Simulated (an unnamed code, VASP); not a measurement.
## C: VASP beside the unnamed code

Contents of INCAR:

```
SYSTEM = C
PREC = Accurate ; ENCUT = 520
EDIFF = 1E-6 ; ISMEAR = 0
SIGMA = 0.03 ; LREAL = .FALSE.
LASPH = .TRUE. ; NELM = 100
ALGO = Normal ; ISIF = 2
LWAVE = .FALSE. ; LCHARG = .FALSE.
GGA = CA ; NBANDS = 26
```

The input KPOINTS:

```
Automatic mesh
0
G
  10 10 10
  0 0 0
```

File POSCAR:

```
C
1.0
    0.0000000000     -4.2333014983      0.0000000000
   -2.4455693354     -2.1166507492     -3.3597492418
    2.4455693354     -2.1166507492     -3.3597492418
C
8
Direct
    0.8291175755      0.4963857763      0.5036142237
    0.8332934344      0.0000000000      0.0000000000
    0.3332934344      0.7500000000      0.2500000000
    0.3332934344      0.2500000000      0.7500000000
    0.1667065656      0.5000000000      0.5000000000
    0.1667065656      0.0000000000      0.0000000000
    0.6667065656      0.7500000000      0.2500000000
    0.6667065656      0.2500000000      0.7500000000
```

Input for the unnamed code:

```yaml
crystal:
  lattice:
    - [0.0, -4.2333014983, 0.0]
    - [-2.4455693354, -2.1166507492, -3.3597492418]
    - [2.4455693354, -2.1166507492, -3.3597492418]
  atoms:
    - { symbol: C, position: [0.8291175755, 0.4963857763, 0.5036142237] }
    - { symbol: C, position: [0.8332934344, 0.0, 0.0] }
    - { symbol: C, position: [0.3332934344, 0.75, 0.25] }
    - { symbol: C, position: [0.3332934344, 0.25, 0.75] }
    - { symbol: C, position: [0.1667065656, 0.5, 0.5] }
    - { symbol: C, position: [0.1667065656, 0.0, 0.0] }
    - { symbol: C, position: [0.6667065656, 0.75, 0.25] }
    - { symbol: C, position: [0.6667065656, 0.25, 0.75] }
basis:
  ecutwfc: 420
kpoints:
  mp_grid: { grid: [10, 10, 10] }
hamiltonian:
  xc: lda
scf:
  occupations: { method: gaussian, width: 0.03 }
output:
  forces: true
  stress: true
  eigenvalues: true
```

Alike in both runs: task single point; functional LDA; k mesh 10 × 10 × 10; occupations gaussian, width 0.03 eV; no spin polarisation.

|  | VASP | unnamed code |
| --- | --- | --- |
| version | VASP 6.6.1 | unnamed code |
| potentials or method | VASP PAW LDA potentials, release 64 (C) | scalar-relativistic, plane waves, PAW |
| plane-wave cutoff (eV) | 520 | 420 |
| valence electrons in the cell | 32 | 32 |

VASP gave:

```
gap on the k mesh at the Fermi level (eV)                     : none
pressure (GPa)                                                : 0.9
traceless stress, the component that is largest in VASP (GPa) : 1.13
rms of the force components (eV/Å)                            : 0.390
```

Q: Estimate the unnamed code's values.

A: gap on the k mesh at the Fermi level (eV): none; pressure (GPa): 0.1; traceless stress, the component that is largest in VASP (GPa): 0.66; rms of the force components (eV/Å): 0.391.

LDA's correlation is that of Perdew and Zunger in VASP and of Perdew and Wang (1992) in the unnamed code. Atom by atom the forces differ by 0.001 eV/Å (rms over components). A gap of «none» marks a metal or a gap that the smearing closes.

Run times:

- unnamed code: 36 s of wall time on 1 thread of an Arm Neoverse V2, started by `dft run input.yaml --threads 1 --pin off --max-ram 2560MiB --backend cpu --events-out ev --progress --plain --runs-dir out`.

Each time is that of a single run on a host shared with other jobs, which can slow it. A run may also have computed things that aren't shown. The unnamed code was a development build.
